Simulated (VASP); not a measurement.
# HfB in VASP: further runs

The runs below take HfB through single point, with r2SCAN, PBEsol.

Everything below comes from runs of VASP 6.6.1. Logs are shortened: lines on timing, memory, paths and dates and some standing lists are left out, and cuts for length are marked.

**1. The cell of the first run**

Symmetry: Fm-3m, No. 225, cubic system. The conventional cell has a = 4.711 Å, b = 4.711 Å, c = 4.711 Å, α = 90.00°, β = 90.00°, γ = 90.00°. Hf (site symmetry m-3m) has 6 B at 2.36 Å within 3.1 Å. Within 3.1 Å of B (site symmetry m-3m) lie 6 Hf at 2.36 Å.

**2. Single point, r2SCAN (13.07 Å³/atom)**

Input file POSCAR:

```
HfB
1.0
    0.0000000000      2.3553056198      2.3553056198
    2.3553056198      0.0000000000      2.3553056198
    2.3553056198      2.3553056198      0.0000000000
Hf B
1 1
Direct
    0.5000000000      0.5000000000      0.5000000000
    0.0000000000      0.0000000000      0.0000000000
```

Input file INCAR.step1:

```
SYSTEM = HfB
ALGO     = Normal         ! electronic algorithm
EDIFF    = 1E-5           ! SCF threshold, eV
ENCUT    = 550            ! plane-wave cutoff, eV
GGA      = PE             ! functional
GGA_COMPAT= .FALSE.      
ISMEAR   = -1             ! smearing method
LASPH    = .TRUE.         ! aspherical terms in the spheres
LCHARG   = .FALSE.        ! write CHGCAR
LREAL    = .FALSE.        ! projectors in reciprocal space
LWAVE    = .TRUE.         ! write WAVECAR
NBANDS   = 14             ! bands
NELM     = 120            ! most SCF steps
PREC     = Accurate       ! precision mode
SIGMA    = 0.05           ! smearing width, eV
```

Input file INCAR.step2:

```
SYSTEM = HfB
ALGO     = Normal         ! electronic algorithm
EDIFF    = 1E-6           ! SCF threshold, eV
ENCUT    = 550            ! plane-wave cutoff, eV
GGA_COMPAT= .FALSE.      
ISIF     = 2              ! what is computed and relaxed
ISMEAR   = -1             ! smearing method
ISTART   = 1            
LASPH    = .TRUE.         ! aspherical terms in the spheres
LCHARG   = .TRUE.         ! write CHGCAR
LELF     = .TRUE.         ! ELF
LMIXTAU  = .TRUE.       
LREAL    = .FALSE.        ! projectors in reciprocal space
LVHAR    = .TRUE.       
LWAVE    = .FALSE.        ! write WAVECAR
METAGGA  = R2SCAN         ! meta-GGA
NBANDS   = 14             ! bands
NELM     = 120            ! most SCF steps
PREC     = Accurate       ! precision mode
SIGMA    = 0.05           ! smearing width, eV
```

Input file KPOINTS:

```
k-points
0
G
  10 10 10
  0 0 0
```

Potentials or basis: VASP PAW PBE potentials, release 64 (Hf_pv, B).

Started as:

```bash
cat potpaw_PBE.64/Hf_pv/POTCAR potpaw_PBE.64/B/POTCAR > POTCAR
cp INCAR.step1 INCAR
mpirun -np 1 vasp_std > vasp.out
cp INCAR.step2 INCAR
mpirun -np 1 vasp_std > vasp.out
```

OUTCAR:

```text
SYSTEM = HfB
   EDIFF = 1E-6
   ENCUT = 550
   ISIF = 2
   ISMEAR = -1
   ISTART = 1
   LASPH = .TRUE.
   LREAL = .FALSE.
   METAGGA = R2SCAN
   NELM = 120
   PREC = Accurate

 ion  position               nearest neighbor table
   1  0.500  0.500  0.500-   2 2.36   2 2.36   2 2.36   2 2.36   2 2.36   2 2.36
   2  0.000  0.000  0.000-   1 2.36   1 2.36   1 2.36   1 2.36   1 2.36   1 2.36

  LATTYP: Found a face centered cubic cell.
 ALAT       =     4.7106112396

  Lattice vectors:

 A1 = (   0.0000000000,   2.3553056198,   2.3553056198)
 A2 = (   2.3553056198,   0.0000000000,   2.3553056198)
 A3 = (   2.3553056198,   2.3553056198,   0.0000000000)

Analysis of symmetry for initial positions (statically):
=====================================================================
 Subroutine PRICEL returns:
 Original cell was already a primitive cell.

 Routine SETGRP: Setting up the symmetry group for a
 face centered cubic supercell.

 Subroutine GETGRP returns: Found 48 space group operations
 (whereof 48 operations were pure point group operations)
 out of a pool of 48 trial point group operations.

The static configuration has the point symmetry O_h .

Analysis of symmetry for dynamics (positions and initial velocities):
=====================================================================
 Subroutine PRICEL returns:
 Original cell was already a primitive cell.

 Routine SETGRP: Setting up the symmetry group for a
 face centered cubic supercell.

 Subroutine GETGRP returns: Found 48 space group operations
 (whereof 48 operations were pure point group operations)
 out of a pool of 48 trial point group operations.

The dynamic configuration has the point symmetry O_h .

 Subroutine INISYM returns: Found 48 space group operations
 (whereof 48 operations are pure point group operations),
 and found     1 'primitive' translations

----------------------------------------------------------------------------------------

                                     Primitive cell

  volume of cell :      26.1319

  direct lattice vectors                    reciprocal lattice vectors
     0.000000000  2.355305620  2.355305620    -0.212286676  0.212286676  0.212286676
     2.355305620  0.000000000  2.355305620     0.212286676 -0.212286676  0.212286676
     2.355305620  2.355305620  0.000000000     0.212286676  0.212286676 -0.212286676

  length of vectors
     3.330905151  3.330905151  3.330905151     0.367691308  0.367691308  0.367691308

  position of ions in fractional coordinates (direct lattice)
     0.500000000  0.500000000  0.500000000
     0.000000000  0.000000000  0.000000000

  ion indices of the primitive-cell ions
   primitive index   ion index
                 1           1
                 2           2

----------------------------------------------------------------------------------------

 KPOINTS: k-points

Automatic generation of k-mesh.
 Grid dimensions read from file:
 generate k-points for:   10   10   10

 Generating k-lattice:

  Cartesian coordinates                     Fractional coordinates (reciprocal lattice)
    -0.021228668  0.021228668  0.021228668     0.100000000  0.000000000  0.000000000
     0.021228668 -0.021228668  0.021228668     0.000000000  0.100000000  0.000000000
     0.021228668  0.021228668 -0.021228668     0.000000000  0.000000000  0.100000000

  Length of vectors
     0.036769131  0.036769131  0.036769131

  Shift w.r.t. Gamma in fractional coordinates (k-lattice)
     0.000000000  0.000000000  0.000000000

 Subroutine IBZKPT returns following result:
 ===========================================

 Found     47 irreducible k-points:

 Following reciprocal coordinates:
            Coordinates               Weight
  0.000000  0.000000  0.000000      1.000000
  0.100000  0.000000  0.000000      8.000000
  0.200000  0.000000  0.000000      8.000000
  0.300000  0.000000  0.000000      8.000000
  0.400000  0.000000  0.000000      8.000000
  0.500000  0.000000  0.000000      4.000000
[... 16 lines left out ...]
  0.300000  0.300000  0.000000      6.000000
  0.400000  0.300000  0.000000     24.000000
 [... further k-points ...]
   k-points           NKPTS =     47   k-points in BZ     NKDIM =     47   number of bands    NBANDS=     14
   number of dos      NEDOS =    301   number of ions     NIONS =      2
   total plane-waves  NPLWV =  21952
   dimension x,y,z NGX =    28 NGY =   28 NGZ =   28
   dimension x,y,z NGXF=    56 NGYF=   56 NGZF=   56
   ions per type =               1   1
   NGX,Y,Z   is equivalent  to a cutoff of  13.97, 13.97, 13.97 a.u.
   NGXF,Y,Z  is equivalent  to a cutoff of  27.95, 27.95, 27.95 a.u.
 SYSTEM =  HfB
   PREC   = accura    normal or accurate (medium, high low for compatibility)
   ISTART =      1    job   : 0-new  1-cont  2-samecut
   ICHARG =      0    charge: 1-file 2-atom 10-const
   ISPIN  =      1    spin polarized calculation?
   LNONCOLLINEAR =      F non collinear calculations
   LSORBIT =      F    spin-orbit coupling
   LASPH  =      T    aspherical Exc in radial PAW
   ENCUT  =  550.0 eV  40.42 Ry    6.36 a.u.   6.37  6.37  6.37*2*pi/ulx,y,z
   NELM   =    120;   NELMIN=  2; NELMDL=  0     # of ELM steps
   EDIFF  = 0.1E-05   stopping-criterion for ELM
   LREAL  =      F    real-space projection
   EDIFFG = 0.1E-04   stopping-criterion for IOM
   NSW    =      0    number of steps for IOM
   IBRION =     -1    ionic relax: 0-MD 1-quasi-New 2-CG
   NFREE  =      0    steps in history (QN), initial steepest desc. (CG)
   ISIF   =      2    stress and relaxation
   ISYM   =      2    0-nonsym 1-usesym 2-fastsym
   POTIM  = 0.5000    time-step for ionic-motion
   TEBEG  =    0.0;   TEEND  =   0.0 temperature during run
   PSTRESS=    0.0 pullay stress
   NELECT =      13.0000    total number of electrons
   NUPDOWN=      -1.0000    fix difference up-down
   EMIN   =  10.00;   EMAX   =-10.00  energy-range for DOS
   EFERMI =   0.00;   METHOD = LEGACY
   ISMEAR =    -1;   SIGMA  =   0.05  broadening in eV -4-tet -1-fermi 0-gaus
   EFERMI_NEDOS =   21; number of points for ismear=-14 and -15
   IALGO  =     38    algorithm
   IMIX   =      4    mixing-type and parameters
     AMIX     =   0.40;   BMIX     =  1.00
     AMIX_MAG =   1.60;   BMIX_MAG =  1.00
  volume/ion in A,a.u.               =      13.07        88.17
  Fermi-wavevector in a.u.,A,eV,Ry     =   1.297175  2.451306 22.894031  1.682664
  Thomas-Fermi vector in A             =   2.428585
   LORBIT       =      0    0 simple, 1 ext, 2 COOP (PROOUT), +10 PAW based schemes
   METAGGA = R2SCAN    functional components
   LHFCALC =     F    Hartree Fock is set to
   AEXX    =    0.0000 exact exchange contribution
   IVDW    =     0    specifies the selected vdW correction
   LEPSILON=     F    determine dielectric tensor
   LRPA    =     F    only Hartree local field effects (RPA)
 non-spin polarized calculation
  energy-cutoff  :      550.00
  volume of cell :       26.13
 maximum number of plane-waves:       785
 NGX is ok and might be reduce to    28

 number of electron      13.0000001 magnetization

 Free energy of the ion-electron system (eV)
  ---------------------------------------------------
  ext. energy  EPLUGINS =         0.00000000
  ---------------------------------------------------
  free energy    TOTEN  =       -53.35567672 eV

  energy without entropy =      -53.34260746  energy(sigma->0) =      -53.34914209

 E-fermi :   4.6492     XC(G=0): -12.9132

 val. band max:        4.6416946358   @ k =   0.3000   0.3000   0.0000
 cond. band min:       4.6533361708   @ k =  -0.4000   0.4000   0.1000
 fundamental gap:      0.0116415350
 Fermi energy:         4.6491900131

 k-point     1 :       0.0000    0.0000    0.0000
  band No.  band energies     occupation
      1     -25.0438      2.00000
      2     -25.0438      2.00000
      3     -25.0438      2.00000
      4      -5.3165      2.00000
      5       7.0757      0.00000
      6       7.0757      0.00000
      7       7.0758      0.00000
      8       8.6633      0.00000
      9       8.6633      0.00000
     10       8.6633      0.00000
     11       8.8308      0.00000
     12       8.8308      0.00000
     13      16.6834      0.00000
     14      17.6051      0.00000

 k-point     2 :       0.1000    0.0000    0.0000
  band No.  band energies     occupation
      1     -25.1056      2.00000
      2     -25.0500      2.00000
      3     -25.0500      2.00000
      4      -5.0384      2.00000
      5       6.0887      0.00000
      6       6.5922      0.00000
      7       6.5922      0.00000
      8       7.7003      0.00000
      9       7.7003      0.00000
     10       9.1493      0.00000
     11      10.8439      0.00000
     12      10.8439      0.00000
     13      17.3946      0.00000
     14      17.9641      0.00000

 k-point     3 :       0.2000    0.0000    0.0000
  band No.  band energies     occupation
      1     -25.2640      2.00000
      2     -25.0661      2.00000
      3     -25.0661      2.00000
      4      -4.2525      2.00000
      5       4.4544      1.96015
      6       5.2488      0.00001
      7       5.2488      0.00001
      8       8.3155      0.00000
      9       8.3155      0.00000
     10       9.6450      0.00000
     11      13.2085      0.00000
     12      13.2085      0.00000
     13      18.4184      0.00000
     14      18.5398      0.00000
[... 324 lines left out ...]
 k-point    23 :       0.3000    0.3000    0.0000
  band No.  band energies     occupation
      1     -25.4169      2.00000
      2     -25.1855      2.00000
      3     -25.1855      2.00000
      4      -2.8830      2.00000
      5       2.4291      2.00000
      6       4.6417      1.07481
      7       6.3311      0.00000
      8       6.3311      0.00000
      9       9.9823      0.00000
     10      12.5377      0.00000
     11      12.5377      0.00000
     12      15.9736      0.00000
     13      18.5366      0.00000
     14      19.3245      0.00000

 k-point    24 :       0.4000    0.3000    0.0000
  band No.  band energies     occupation
      1     -25.4961      2.00000
      2     -25.2271      2.00000
      3     -25.2082      2.00000
      4      -2.3941      2.00000
      5       2.3468      2.00000
      6       4.0193      1.99999
      7       5.9655      0.00000
      8       6.8186      0.00000
      9      10.8790      0.00000
     10      12.6182      0.00000
     11      12.8723      0.00000
     12      16.9694      0.00000
     13      17.3543      0.00000
     14      18.5371      0.00000

 [... further k-points ...]
[... 5 lines left out ...]
  --------------------------------------------------------------------------------------
  -------------------------------------------------------------------------------------
  Total        2.3916004      2.3916004      2.3916004      0.0000000      0.0000000     -0.0000000
  in kB      146.6315410    146.6315410    146.6315410      0.0000000      0.0000000     -0.0000000
  external PRESSURE =     146.6315410 kB  Pullay stress =       0.0000000 kB

 VOLUME and BASIS-vectors are now :
 -----------------------------------------------------------------------------
  energy-cutoff  :      550.00
  volume of cell :       26.13
      direct lattice vectors                 reciprocal lattice vectors
     0.000000000  2.355305620  2.355305620    -0.212286676  0.212286676  0.212286676
     2.355305620  0.000000000  2.355305620     0.212286676 -0.212286676  0.212286676
     2.355305620  2.355305620  0.000000000     0.212286676  0.212286676 -0.212286676

 POSITION                                       TOTAL-FORCE (eV/Angst)
 -----------------------------------------------------------------------------------
      2.35531      2.35531      2.35531        -0.000000     -0.000000      0.000000
      0.00000      0.00000      0.00000         0.000000      0.000000     -0.000000
 -----------------------------------------------------------------------------------
    total drift:                                0.000000      0.000000      0.000000

  FREE ENERGIE OF THE ION-ELECTRON SYSTEM (eV)
  ---------------------------------------------------
  free  energy   TOTEN  =       -53.3556767168 eV

  energy  without entropy=      -53.3426074639  energy(sigma->0) =      -53.34914209
```

Run time: 81 s. Hardware: 1 thread of Intel Xeon 8481C, shared host; peak memory 0.18 GiB.

Results:

| Item | Value |
| --- | --- |
| Free energy | -53.3557 eV |
| Pressure | 14.7 GPa |
| Band gap on the k mesh | zero (an odd number of electrons rules out a gap without spin polarisation) |

Levels at points of the mesh, in eV from the Fermi level:
| k point | band 4 | band 5 | band 6 | band 7 | band 8 | band 9 | band 10 | band 11 |
| --- | --- | --- | --- | --- | --- | --- | --- | --- |
| (0.00, 0.00, 0.00) | -9.97 | 2.43 | 2.43 | 2.43 | 4.01 | 4.01 | 4.01 | 4.18 |
| (0.50, 0.00, 0.00) | -5.02 | -4.75 | -1.32 | -1.32 | 6.57 | 6.57 | 7.62 | 8.50 |
| (0.50, 0.50, 0.00) | -7.06 | -1.28 | -0.87 | 2.25 | 2.25 | 6.08 | 7.87 | 7.87 |

Caveat: the cell stands under pressure; the PAW data sets were made with another functional, which shifts forces and pressure a little; spin-orbit coupling is left out, which moves the levels of the heavy elements; an odd number of electrons without spin polarisation forces a metal; a magnetic or distorted state may lie lower.

**3. Single point, PBEsol**

This run uses another cell than the first one, of 12.32 Å³/atom.

Input file INCAR:

```
SYSTEM = HfB
PREC = Accurate
ENCUT = 500
EDIFF = 1E-6
ISMEAR = -1
SIGMA = 0.05
LREAL = .FALSE.
LASPH = .TRUE.
NELM = 120
ALGO = Normal
ISIF = 2
LWAVE = .FALSE.
LCHARG = .FALSE.
GGA = PS
NBANDS = 14
GGA_COMPAT = .FALSE.
```

Input file KPOINTS:

```
Automatic mesh
0
G
  10 10 10
  0 0 0
```

Input file POSCAR:

```
HfB
1.0
   -0.0462000000      2.3100000000      2.3100000000
    2.3100000000     -0.0462000000      2.3100000000
    2.2638000000      2.2638000000      0.0000000000
Hf B
1 1
Direct
    0.5000000000      0.5000000000      0.5000000000
    0.0000000000      0.0000000000      0.0000000000
```

Potentials or basis: VASP PAW PBE potentials, release 64 (Hf_pv, B).

Started as:

```bash
cat potpaw_PBE.64/Hf_pv/POTCAR potpaw_PBE.64/B/POTCAR > POTCAR
mpirun -np 1 vasp_std > vasp.out
```

Wall time 30 s (1 thread of Intel Xeon 8481C, shared host); peak memory 0.18 GiB.

The run converged. Its results:

```yaml
Free_energy: -18.1987 eV
Pressure: 24.5 GPa
Band_gap_on_the_k_mesh: zero (an odd number of electrons rules out a gap without spin polarisation)
```

Stress tensor (GPa, compression positive):
```
24.63  1.78  0.00
 1.78 24.63  0.00
 0.00  0.00 24.27
```

Levels at points of the mesh, in eV from the Fermi level:
```
           k point  band 3  band 4  band 5  band 6  band 7  band 8  band 9  band 10  band 11  band 12
(0.00, 0.00, 0.00)  -28.20   -9.56    1.86    2.13    2.48    3.85    3.99     4.18     4.22     4.23
(0.50, 0.00, 0.00)  -28.28   -5.06   -4.11   -1.40   -1.06    6.10    6.65     7.56     8.62    13.83
(0.50, 0.50, 0.00)  -28.45   -6.70   -1.14   -0.88    2.16    2.67    6.26     7.90     7.90     9.38
(0.00, 0.00, 0.50)  -28.32   -5.01   -3.86   -1.65   -1.33    6.40    6.69     7.83     8.34    13.61
(0.50, 0.00, 0.50)  -28.50   -6.69   -1.14   -0.89    2.41    2.41    6.21     7.81     7.88     9.52
```

Caveat: the cell stands under pressure; the PAW data sets were made with another functional, which shifts forces and pressure a little; spin-orbit coupling is left out, which moves the levels of the heavy elements; an odd number of electrons without spin polarisation forces a metal; a magnetic or distorted state may lie lower.
